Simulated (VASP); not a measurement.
Set up this calculation in VASP 6.6.1, as the native input.

- Task: single point
- Functional: PBE
- Potentials or basis: VASP PAW PBE potentials, release 64 (S, Hf_pv)
- Cutoff: 400 eV
- k mesh: 12 × 12 × 1
- Occupations: gaussian, width 0.04 eV
- Spin: no spin polarisation
- Dipole correction: yes
- Further INCAR settings: ALGO = Normal; EDIFF = 1e-06; NBANDS = 18; NELMDL = -8

The structure of HfS2 lies in POSCAR:

```
HfS2
1.0
    3.6688383920      0.0000000000      0.0000000000
   -1.8344191960      3.1773072499      0.0000000000
    0.0000000000      0.0000000000     24.3800000000
S Hf
2 1
Direct
    0.3333333333      0.6666666667      0.3010603712
    0.6666666667      0.3333333333      0.4190924009
    0.0000000000      0.0000000000      0.3600750304
```

The input as run:

INCAR

```
PREC     = Accurate       # precision mode
ENCUT    = 400            # plane-wave cutoff, eV
EDIFF    = 1E-6           # SCF threshold, eV
ISMEAR   = 0              # smearing method
SIGMA    = 0.04           # smearing width, eV
LREAL    = False          # projectors in reciprocal space
LASPH    = True           # aspherical terms in the spheres
NELM     = 120            # most SCF steps
ALGO     = Normal         # electronic algorithm
ISIF     = 2              # what is computed and relaxed
LWAVE    = False          # write WAVECAR
LCHARG   = False          # write CHGCAR
LDIPOL   = True         
IDIPOL   = 3            
DIPOL    = 0.5 0.5 0.360
GGA      = PE             # functional
NBANDS   = 18             # bands
GGA_COMPAT= False        
NELMDL   = -8
```

KPOINTS

```
Automatic mesh
0
Gamma
  12 12 1
```

Potentials or basis: VASP PAW PBE potentials, release 64 (S, Hf_pv).

The run is started by

```bash
$ cat potpaw_PBE.64/S/POTCAR potpaw_PBE.64/Hf_pv/POTCAR > POTCAR
$ mpirun -np 1 vasp_std > vasp.out
```

Results of the run:

```yaml
Largest_force: 0.065 eV/Å
Band_gap_on_the_k_mesh: 1.37 eV (least direct gap 2.10 eV)
```

Caveat: spin-orbit coupling is left out, which moves the levels of the heavy elements.

Run time: 87 s on 1 thread of Intel Xeon 8481C, with other jobs on the host, peak memory 0.29 GiB.
